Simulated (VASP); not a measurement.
# Ta (Im-3m) in VASP: relaxation of cell and atoms with PBEsol

Aim: the relaxation of cell and atoms of Ta with PBEsol.

All numbers are computed with VASP 6.6.1; they aren't measurements. Logs are shortened: lines on timing, memory, paths and dates and some standing lists are left out, and cuts for length are marked.

### Step 1. The cell of the first run

The structure is cubic, space group Im-3m (No. 229). The conventional cell has a = 2.656 Å, b = 2.656 Å, c = 2.656 Å, α = 90.00°, β = 90.00°, γ = 90.00°. Ta (site symmetry m-3m) has 14 Ta at 2.30 to 2.66 Å within 3.0 Å.

### Step 2. Relaxation of cell and atoms, PBEsol, target pressure 440 GPa, at which the enthalpy is minimised

The input, INCAR:

```
  PREC = Accurate
  ENCUT = 500
  EDIFF = 1E-7
  ISMEAR = -1
  SIGMA = 0.1
  LREAL = F
  LASPH = T
  NELM = 120
  ALGO = Normal
  ISIF = 3
  LWAVE = F
  LCHARG = F
  GGA = PS
  IBRION = 2
  NSW = 60
  EDIFFG = -0.005
  PSTRESS = 4400.0
  GGA_COMPAT = F
  NELMIN = 4
```

The input, KPOINTS:

```
Automatic mesh
0
Gamma
  20 20 20
```

The input, POSCAR:

```
Ta
1.0
   -1.3278170883      1.3278170883      1.3278170883
    1.3278170883     -1.3278170883      1.3278170883
    1.3278170883      1.3278170883     -1.3278170883
Ta
1
Direct
    0.0000000000      0.0000000000      0.0000000000
```

Potentials or basis: VASP PAW PBE potentials, release 64 (Ta_pv).

Command:

```sh
> cat potpaw_PBE.64/Ta_pv/POTCAR > POTCAR
> mpirun -np 1 vasp_std > vasp.out
```

OUTCAR:

```text
PREC = Accurate
   ENCUT = 500
   EDIFF = 1E-7
   ISMEAR = -1
   LREAL = F
   LASPH = T
   NELM = 120
   ISIF = 3
   GGA = PS
   IBRION = 2
   NSW = 60
   EDIFFG = -0.005
   PSTRESS = 4400.0
   NELMIN = 4

 ion  position               nearest neighbor table
   1  0.000  0.000  0.000-

  LATTYP: Found a body centered cubic cell.
 ALAT       =     2.6556341766

  Lattice vectors:

 A1 = (  -1.3278170883,   1.3278170883,   1.3278170883)
 A2 = (   1.3278170883,  -1.3278170883,   1.3278170883)
 A3 = (   1.3278170883,   1.3278170883,  -1.3278170883)

Analysis of symmetry for initial positions (statically):
=====================================================================
 Subroutine PRICEL returns:
 Original cell was already a primitive cell.

 Routine SETGRP: Setting up the symmetry group for a
 body centered cubic supercell.

 Subroutine GETGRP returns: Found 48 space group operations
 (whereof 48 operations were pure point group operations)
 out of a pool of 48 trial point group operations.

The static configuration has the point symmetry O_h .

Analysis of symmetry for dynamics (positions and initial velocities):
=====================================================================
 Subroutine PRICEL returns:
 Original cell was already a primitive cell.

 Routine SETGRP: Setting up the symmetry group for a
 body centered cubic supercell.

 Subroutine GETGRP returns: Found 48 space group operations
 (whereof 48 operations were pure point group operations)
 out of a pool of 48 trial point group operations.

The dynamic configuration has the point symmetry O_h .

 Subroutine INISYM returns: Found 48 space group operations
 (whereof 48 operations are pure point group operations),
 and found     1 'primitive' translations

----------------------------------------------------------------------------------------

                                     Primitive cell

  volume of cell :       9.3643

  direct lattice vectors                    reciprocal lattice vectors
    -1.327817088  1.327817088  1.327817088     0.000000000  0.376557889  0.376557889
     1.327817088 -1.327817088  1.327817088     0.376557889  0.000000000  0.376557889
     1.327817088  1.327817088 -1.327817088     0.376557889  0.376557889  0.000000000

  length of vectors
     2.299846660  2.299846660  2.299846660     0.532533274  0.532533274  0.532533274

  position of ions in fractional coordinates (direct lattice)
     0.000000000  0.000000000  0.000000000

  ion indices of the primitive-cell ions
   primitive index   ion index
                 1           1

----------------------------------------------------------------------------------------

 KPOINTS: Automatic mesh

Automatic generation of k-mesh.
 Grid dimensions read from file:
 generate k-points for:   20   20   20

 Generating k-lattice:

  Cartesian coordinates                     Fractional coordinates (reciprocal lattice)
     0.000000000  0.018827894  0.018827894     0.050000000  0.000000000  0.000000000
     0.018827894  0.000000000  0.018827894     0.000000000  0.050000000  0.000000000
     0.018827894  0.018827894  0.000000000     0.000000000  0.000000000  0.050000000

  Length of vectors
     0.026626664  0.026626664  0.026626664

  Shift w.r.t. Gamma in fractional coordinates (k-lattice)
     0.000000000  0.000000000  0.000000000

 Subroutine IBZKPT returns following result:
 ===========================================

 Found    256 irreducible k-points:

 Following reciprocal coordinates:
            Coordinates               Weight
  0.000000  0.000000  0.000000      1.000000
  0.050000  0.000000  0.000000     12.000000
  0.100000  0.000000  0.000000     12.000000
  0.150000  0.000000  0.000000     12.000000
  0.200000  0.000000  0.000000     12.000000
  0.250000  0.000000  0.000000     12.000000
[... 16 lines left out ...]
  0.200000  0.100000  0.000000     48.000000
  0.250000  0.100000 -0.000000     48.000000
 [... further k-points ...]
   k-points           NKPTS =    256   k-points in BZ     NKDIM =    256   number of bands    NBANDS=      9
   number of dos      NEDOS =    301   number of ions     NIONS =      1
   total plane-waves  NPLWV =   5832
   dimension x,y,z NGX =    18 NGY =   18 NGZ =   18
   dimension x,y,z NGXF=    36 NGYF=   36 NGZF=   36
   ions per type =               1
   NGX,Y,Z   is equivalent  to a cutoff of  13.01, 13.01, 13.01 a.u.
   NGXF,Y,Z  is equivalent  to a cutoff of  26.02, 26.02, 26.02 a.u.
 SYSTEM =  unknown system
   PREC   = accura    normal or accurate (medium, high low for compatibility)
   ISTART =      0    job   : 0-new  1-cont  2-samecut
   ICHARG =      2    charge: 1-file 2-atom 10-const
   ISPIN  =      1    spin polarized calculation?
   LNONCOLLINEAR =      F non collinear calculations
   LSORBIT =      F    spin-orbit coupling
   LASPH  =      T    aspherical Exc in radial PAW
   ENCUT  =  500.0 eV  36.75 Ry    6.06 a.u.   4.19  4.19  4.19*2*pi/ulx,y,z
   NELM   =    120;   NELMIN=  4; NELMDL= -5     # of ELM steps
   EDIFF  = 0.1E-06   stopping-criterion for ELM
   LREAL  =      F    real-space projection
   EDIFFG = -.5E-02   stopping-criterion for IOM
   NSW    =     60    number of steps for IOM
   IBRION =      2    ionic relax: 0-MD 1-quasi-New 2-CG
   NFREE  =      1    steps in history (QN), initial steepest desc. (CG)
   ISIF   =      3    stress and relaxation
   ISYM   =      2    0-nonsym 1-usesym 2-fastsym
   POTIM  = 0.5000    time-step for ionic-motion
   TEBEG  =    0.0;   TEEND  =   0.0 temperature during run
   PSTRESS= 4400.0 pullay stress
   NELECT =      11.0000    total number of electrons
   NUPDOWN=      -1.0000    fix difference up-down
   EMIN   =  10.00;   EMAX   =-10.00  energy-range for DOS
   EFERMI =   0.00;   METHOD = LEGACY
   ISMEAR =    -1;   SIGMA  =   0.10  broadening in eV -4-tet -1-fermi 0-gaus
   EFERMI_NEDOS =   21; number of points for ismear=-14 and -15
   IALGO  =     38    algorithm
   IMIX   =      4    mixing-type and parameters
     AMIX     =   0.40;   BMIX     =  1.00
     AMIX_MAG =   1.60;   BMIX_MAG =  1.00
  volume/ion in A,a.u.               =       9.36        63.19
  Fermi-wavevector in a.u.,A,eV,Ry     =   1.727352  3.264222 40.596307  2.983744
  Thomas-Fermi vector in A             =   2.802491
   LORBIT       =      0    0 simple, 1 ext, 2 COOP (PROOUT), +10 PAW based schemes
   GGA     = PS    functional components
   LHFCALC =     F    Hartree Fock is set to
   AEXX    =    0.0000 exact exchange contribution
   IVDW    =     0    specifies the selected vdW correction
   LEPSILON=     F    determine dielectric tensor
   LRPA    =     F    only Hartree local field effects (RPA)
 conjugate gradient relaxation of ions
 non-spin polarized calculation
  energy-cutoff  :      500.00
  volume of cell :        9.36
 maximum number of plane-waves:       244
 NGX is ok and might be reduce to    18

--------------------------------------- Ionic step        1  -------------------------------------------

 number of electron      10.9999999 magnetization

 Free energy of the ion-electron system (eV)
  ---------------------------------------------------
  ext. energy  EPLUGINS =         0.00000000
  ---------------------------------------------------
  free energy    TOTEN  =        -5.71400794 eV

  energy without entropy =       -5.70105444  energy(sigma->0) =       -5.70753119

------------------------ aborting loop because EDIFF is reached ----------------------------------------

  FORCE on cell =-STRESS in cart. coord.  units (eV):
  Direction    XX          YY          ZZ          XY          YZ          ZX
  --------------------------------------------------------------------------------------
  -------------------------------------------------------------------------------------
  Total       26.3980119     26.3980119     26.3980119     -0.0000000     -0.0000000      0.0000000
  in kB     4516.5523767   4516.5523767   4516.5523767     -0.0000000     -0.0000000      0.0000000
  external PRESSURE =     116.5523767 kB  Pullay stress =    4400.0000000 kB

 VOLUME and BASIS-vectors are now :
 -----------------------------------------------------------------------------
  energy-cutoff  :      500.00
  volume of cell :        9.36
      direct lattice vectors                 reciprocal lattice vectors
    -1.327817088  1.327817088  1.327817088     0.000000000  0.376557889  0.376557889
     1.327817088 -1.327817088  1.327817088     0.376557889  0.000000000  0.376557889
     1.327817088  1.327817088 -1.327817088     0.376557889  0.376557889  0.000000000
[... 81 lines left out ...]
  FREE ENERGIE OF THE ION-ELECTRON SYSTEM (eV)
  ---------------------------------------------------
  free  energy   TOTEN  =        -5.9083768934 eV

  energy  without entropy=       -5.8951535849  energy(sigma->0) =       -5.90176524

  enthalpy is  TOTEN    =        20.0004016056 eV   P V=       25.9087784990

--------------------------------------- Ionic step        4  -------------------------------------------

 number of electron      11.0000000 magnetization

 Free energy of the ion-electron system (eV)
  ---------------------------------------------------
  ext. energy  EPLUGINS =         0.00000000
  ---------------------------------------------------
  free energy    TOTEN  =        -5.89871891 eV

  energy without entropy =       -5.88550840  energy(sigma->0) =       -5.89211366

 E-fermi :  12.7560     XC(G=0): -16.4198

 val. band max:       12.7383494905   @ k =   0.2500   0.1500  -0.0000
 cond. band min:      12.7692761545   @ k =  -0.1000   0.1000   0.0500
 fundamental gap:      0.0309266641
 Fermi energy:        12.7560280289

 k-point     1 :       0.0000    0.0000    0.0000
  band No.  band energies     occupation
      1     -18.3381      2.00000
      2     -18.3381      2.00000
      3     -18.3381      2.00000
      4       3.0750      2.00000
      5      11.8571      1.99975
      6      11.8571      1.99975
      7      11.8571      1.99975
      8      17.9294      0.00000
      9      17.9294      0.00000

 k-point     2 :       0.0500    0.0000    0.0000
  band No.  band energies     occupation
      1     -18.5813      2.00000
      2     -18.4015      2.00000
      3     -18.3432      2.00000
      4       3.3689      2.00000
      5      11.6759      1.99996
      6      11.8277      1.99981
      7      12.1212      1.99650
      8      17.5665      0.00000
      9      17.9111      0.00000
[... 253 lines left out ...]
 k-point    24 :       0.2500    0.1000   -0.0000
  band No.  band energies     occupation
      1     -23.5355      2.00000
      2     -20.0350      2.00000
      3     -18.7568      2.00000
      4       5.8767      2.00000
      5       8.5082      2.00000
      6      12.8037      0.76604
      7      16.9908      0.00000
      8      19.9652      0.00000
      9      21.7631      0.00000

 [... further k-points ...]

------------------------ aborting loop because EDIFF is reached ----------------------------------------

  FORCE on cell =-STRESS in cart. coord.  units (eV):
  Direction    XX          YY          ZZ          XY          YZ          ZX
  --------------------------------------------------------------------------------------
  -------------------------------------------------------------------------------------
  Total       25.8981850     25.8981850     25.8981850      0.0000000      0.0000000     -0.0000000
  in kB     4399.8423148   4399.8423148   4399.8423148      0.0000000      0.0000000     -0.0000000
  external PRESSURE =      -0.1576852 kB  Pullay stress =    4400.0000000 kB

 VOLUME and BASIS-vectors are now :
 -----------------------------------------------------------------------------
  energy-cutoff  :      500.00
  volume of cell :        9.43
      direct lattice vectors                 reciprocal lattice vectors
    -1.330947534  1.330947534  1.330947534     0.000000000  0.375672209  0.375672209
     1.330947534 -1.330947534  1.330947534     0.375672209  0.000000000  0.375672209
     1.330947534  1.330947534 -1.330947534     0.375672209  0.375672209  0.000000000

 POSITION                                       TOTAL-FORCE (eV/Angst)
 -----------------------------------------------------------------------------------
      0.00000     -0.00000      0.00000         0.000000     -0.000000      0.000000
 -----------------------------------------------------------------------------------
    total drift:                                0.000000      0.000000      0.000000

  FREE ENERGIE OF THE ION-ELECTRON SYSTEM (eV)
  ---------------------------------------------------
  free  energy   TOTEN  =        -5.8987189085 eV

  energy  without entropy=       -5.8855084041  energy(sigma->0) =       -5.89211366

  enthalpy is  TOTEN    =        20.0003942419 eV   P V=       25.8991131504

 reached required accuracy - stopping structural energy minimisation
```

Run time: 58 s. Hardware: 1 thread of Intel Xeon 8481C, shared host; peak memory 0.15 GiB.

What came out:

```yaml
Free_energy: -5.8987 eV
Relaxed_volume: 9.43 Å³/atom
Relaxed_cell: a = 2.305 Å, b = 2.305 Å, c = 2.305 Å, α = 109.47°, β = 109.47°, γ = 109.47°
Space_group_after_relaxing_to_0.1_Å: Im-3m (No. 229)
Energy_change_on_relaxing_the_run_minimises_the_enthalpy: -184.7 meV/atom
Ionic_steps: 4
Pressure_after_relaxing: 440.0 GPa
Band_gap_on_the_k_mesh: zero (an odd number of electrons rules out a gap without spin polarisation)
```

Step by step:
```csv
step,energy change (eV),largest force (eV/Å),pressure (GPa),volume (Å³)
1,0.0000,0.0000,451.66,9.36
2,-2.2444,0.0000,311.60,10.32
3,-0.1944,0.0000,439.39,9.43
4,-0.1847,0.0000,439.98,9.43
```

Final structure:
```yaml
crystal:
  lattice:
    - [-1.33095, 1.33095, 1.33095]
    - [1.33095, -1.33095, 1.33095]
    - [1.33095, 1.33095, -1.33095]
  atoms:
    - { symbol: Ta, position: [0.00000, 0.00000, 0.00000] }
```

Levels at points of the mesh, in eV from the Fermi level:
```
           k point  band 3  band 4  band 5  band 6  band 7  band 8  band 9
(0.00, 0.00, 0.00)  -31.09   -9.68   -0.90   -0.90   -0.90    5.17    5.17
(0.50, 0.00, 0.00)  -31.31   -9.34   -5.84    6.28    7.53    8.12   14.68
(0.50, 0.50, 0.50)  -35.83  -10.77  -10.77   12.80   12.80   12.80   15.31
```

Caveat: the cell is relaxed towards a set pressure, so the run minimises the enthalpy, not the energy; the PAW data sets were made with another functional, which shifts forces and pressure a little; spin-orbit coupling is left out, which moves the levels of the heavy elements.

The gap in the log of VASP goes by the Fermi energy; the results here count the filled bands.